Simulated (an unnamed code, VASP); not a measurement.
Two plane-wave programs on LaSb

The input POSCAR:

```
LaSb
1.0
    0.0000000000      3.1893670000      3.1893670000
    3.1893670000      0.0000000000      3.1893670000
    3.1893670000      3.1893670000      0.0000000000
La Sb
1 1
Direct
    0.0000000000      0.0000000000      0.0000000000
    0.5000000000      0.5000000000      0.5000000000
```

File INCAR.step1:

```
PREC = Accurate
ENCUT = 550
ISMEAR = 1
SIGMA = 0.2122
LREAL = F
LASPH = T
NELM = 200
NBANDS = 15
GGA = PE
ALGO = Normal
EDIFF = 1E-5
LWAVE = T
LCHARG = F
GGA_COMPAT = F
LMAXMIX = 6
```

Contents of INCAR.step2:

```
PREC = Accurate
ENCUT = 550
EDIFF = 1E-6
ISMEAR = 1
SIGMA = 0.2122
LREAL = F
LASPH = T
NELM = 200
ALGO = Normal
ISIF = 2
LWAVE = F
LCHARG = F
METAGGA = R2SCAN
LMIXTAU = T
NBANDS = 15
ISTART = 1
GGA_COMPAT = F
LMAXMIX = 6
```

File KPOINTS:

```
regular mesh
0
Gamma
  9 9 9
```

Input for the unnamed code:

```yaml
crystal:
  lattice:
    - [0.0, 3.189367, 3.189367]
    - [3.189367, 0.0, 3.189367]
    - [3.189367, 3.189367, 0.0]
  atoms:
    - { symbol: La, position: [0.0, 0.0, 0.0] }
    - { symbol: Sb, position: [0.5, 0.5, 0.5] }
  symmetry: { tolerance: 0.0003 }
kpoints:
  mp_grid: { grid: [9, 9, 9], shift: [0, 0, 0] }
  band_path:
    path:
      - [0.0, 0.0, 0.0]
      - [0.5, 0.0, 0.5]
      - [0.625, 0.25, 0.625]
      - [0.375, 0.375, 0.75]
      - [0.0, 0.0, 0.0]
      - [0.5, 0.5, 0.5]
      - [0.5, 0.25, 0.75]
      - [0.5, 0.0, 0.5]
    npoints: 8
magnetization:
  spin_polarized: false
scf:
  occupations: { method: methfessel_paxton, width: 0.2122 }
  lower_state_search: "off"
  max_iter: 200
hamiltonian:
  pseudopotentials: { kind: paw }
  xc: r2scan
basis:
  ecutwfc: 500
  fft_grid_basis: typed
output:
  forces: true
  stress: true
  eigenvalues: true
  bader: true
  populations: true
  elf: true
  write_potential: true
  volumetric_format: npy
  dos:
    e_range: [-12, 8]
    de: 0.05
    projected: { site_lists: { La: [La], Sb: [Sb] } }
checkpoint:
  read: saved_state
```

Alike in both runs: task single point; functional r2SCAN; k mesh 9 × 9 × 9; occupations methfessel-paxton of order 1, width 0.2122 eV; no spin polarisation.

```csv
,VASP,unnamed code
version,VASP 6.6.1,unnamed code
potentials or method,"VASP PAW PBE potentials, release 64 (La, Sb)",PAW plane waves
plane-wave cutoff (eV),550,500
valence electrons in the cell,16,26
```

|  | VASP | unnamed code | unnamed code less VASP |
| --- | --- | --- | --- |
| pressure (GPa) | 5.5 | 5.6 | +0.10 |

VASP's potentials were made for PBE, not for r2SCAN. The functional is the same, so the differences come from potentials, cutoffs and numerics. VASP's potentials hold 16 valence electrons a cell and the unnamed code's 26, so a difference there can come from the potentials and not from the codes.

Neither program's run includes spin-orbit coupling.
